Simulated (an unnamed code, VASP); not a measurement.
## Ca2PbF6: VASP beside the unnamed code

INCAR

```
ALGO     = Normal         # electronic algorithm
EDIFF    = 1E-7           # SCF threshold, eV
EDIFFG   = -0.01          # ionic threshold
ENCUT    = 600            # plane-wave cutoff, eV
GGA      = PE             # functional
IBRION   = 2              # ionic algorithm
ISIF     = 3              # what is computed and relaxed
ISMEAR   = 0              # smearing method
LASPH    = T              # aspherical terms in the spheres
LCHARG   = F              # write CHGCAR
LREAL    = F              # projectors in reciprocal space
LWAVE    = F              # write WAVECAR
NELM     = 100            # most SCF steps
NSW      = 100            # ionic steps
PREC     = Accurate       # precision mode
SIGMA    = 0.02           # smearing width, eV
```

File KPOINTS:

```
k-points
0
Gamma
  6 6 6
```

File POSCAR:

```
Ca2PbF6
1.0
    0.0000000000      4.2096899754      4.2096899754
    4.2096899754      0.0000000000      4.2096899754
    4.2096899754      4.2096899754      0.0000000000
Ca Pb F
2 1 6
Direct
    0.2500000000      0.2500000000      0.2500000000
    0.7500000000      0.7500000000      0.7500000000
    0.0000000000      0.0000000000      0.0000000000
    0.7288009353      0.2711990647      0.2711990647
    0.2711990647      0.7288009353      0.7288009353
    0.2711990647      0.7288009353      0.2711990647
    0.7288009353      0.2711990647      0.7288009353
    0.2711990647      0.2711990647      0.7288009353
    0.7288009353      0.7288009353      0.2711990647
```

Input for the unnamed code:

```yaml
crystal:
  lattice:
    - [0.0, 4.2096899754, 4.2096899754]
    - [4.2096899754, 0.0, 4.2096899754]
    - [4.2096899754, 4.2096899754, 0.0]
  atoms:
    - { symbol: Ca, position: [0.25, 0.25, 0.25] }
    - { symbol: Ca, position: [0.75, 0.75, 0.75] }
    - { symbol: Pb, position: [0.0, 0.0, 0.0] }
    - { symbol: F, position: [0.7288009353, 0.2711990647, 0.2711990647] }
    - { symbol: F, position: [0.2711990647, 0.7288009353, 0.7288009353] }
    - { symbol: F, position: [0.2711990647, 0.7288009353, 0.2711990647] }
    - { symbol: F, position: [0.7288009353, 0.2711990647, 0.7288009353] }
    - { symbol: F, position: [0.2711990647, 0.2711990647, 0.7288009353] }
    - { symbol: F, position: [0.7288009353, 0.7288009353, 0.2711990647] }
basis:
  ecutwfc: 420
kpoints:
  mp_grid: { grid: [6, 6, 6] }
hamiltonian:
  xc: pbe
scf:
  occupations: { method: gaussian, width: 0.02 }
output:
  forces: true
  stress: true
  eigenvalues: true
relax:
  adjacent_minimum: "off"
  f_tol: 0.01
  max_steps: 80
  cell: { stress_tol: 0.05 }
```

Change from the starting cell: ordered vacancies on the cation sites of perovskite (Fm-3m, No. 225).

Alike in both runs: task relaxation of cell and atoms; functional PBE; k mesh 6 × 6 × 6; occupations gaussian, width 0.02 eV; no spin polarisation.

|  | VASP | unnamed code |
| --- | --- | --- |
| version | VASP 6.6.1 | unnamed code |
| potentials or method | VASP PAW PBE potentials, release 64 (Ca_sv, Pb_d, F) | scalar-relativistic, plane waves, PAW |
| plane-wave cutoff (eV) | 600 | 420 |
| valence electrons in the cell | 76 | 76 |

```csv
,VASP,unnamed code,unnamed code less VASP
"gap on the k mesh at the Fermi level, each at its own relaxed structure (eV)",2.26,2.24,-0.016
relaxed volume (Å³/atom),16.30,16.39,+0.096
relaxed length of the cell vector where the two differ most in proportion (Å),5.920,5.931,+0.0116
```

Neither program's run includes spin-orbit coupling.

Time and hardware:

- unnamed code: 30 s of wall time on 1 thread of an Intel Xeon Platinum 8488C (Sapphire Rapids), started by `dft run input.yaml --threads 1 --pin off --max-ram 2048MiB --backend cpu --events-out ev --progress --plain --runs-dir out`.

Each time is that of a single run on a shared host, so it is rough. The unnamed code's time covers its whole relaxation, of 7 steps. The unnamed code was a development build. These times show the scale of the cost.
